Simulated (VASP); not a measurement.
Wanted: the native input for a VASP 6.6.1 run.

- Task: single point
- Functional: PBE
- Potentials or basis: VASP PAW PBE potentials, release 64 (Ge_d, Zn)
- Cutoff: 520 eV
- k mesh: 6 × 6 × 6
- Occupations: fermi-dirac, width 0.05 eV
- Spin: no spin polarisation
- Dipole correction: no
- Further INCAR settings: ALGO = Normal; EDIFF = 1e-07; NBANDS = 35

The structure of ZnGe3 lies in POSCAR:

```
ZnGe3
1.0
    4.2503264838      0.0000000000      0.0000000000
    0.0000000000      4.2503264838      0.0000000000
    0.0000000000      0.0000000000      4.2503264838
Ge Zn
3 1
Direct
    0.5000000000      0.5000000000      0.0000000000
    0.5000000000      0.0000000000      0.5000000000
    0.0000000000      0.5000000000      0.5000000000
    0.0000000000      0.0000000000      0.0000000000
```

One way to write it, as run:

INCAR

```
SYSTEM = ZnGe3
PREC = Accurate
ENCUT = 520
EDIFF = 1E-7
ISMEAR = -1
SIGMA = 0.05
LREAL = .FALSE.
LASPH = .TRUE.
NELM = 100
ALGO = Normal
ISIF = 2
LWAVE = .FALSE.
LCHARG = .FALSE.
GGA = PE
NBANDS = 35
```

KPOINTS

```
regular mesh
0
G
  6 6 6
  0 0 0
```

Potentials or basis: VASP PAW PBE potentials, release 64 (Ge_d, Zn).

Run with:

```sh
$ cat potpaw_PBE.64/Ge_d/POTCAR potpaw_PBE.64/Zn/POTCAR > POTCAR
$ mpirun -np 1 vasp_std > vasp.out
```

It gave:

The pressure is -1.4 GPa. The band gap on the k mesh is zero (bands 27 and 28 overlap by 3.45 eV).

Run time: 31 s on 1 thread of AMD EPYC 7R13 Processor (Zen 3) (shared host), peak memory 0.17 GiB.
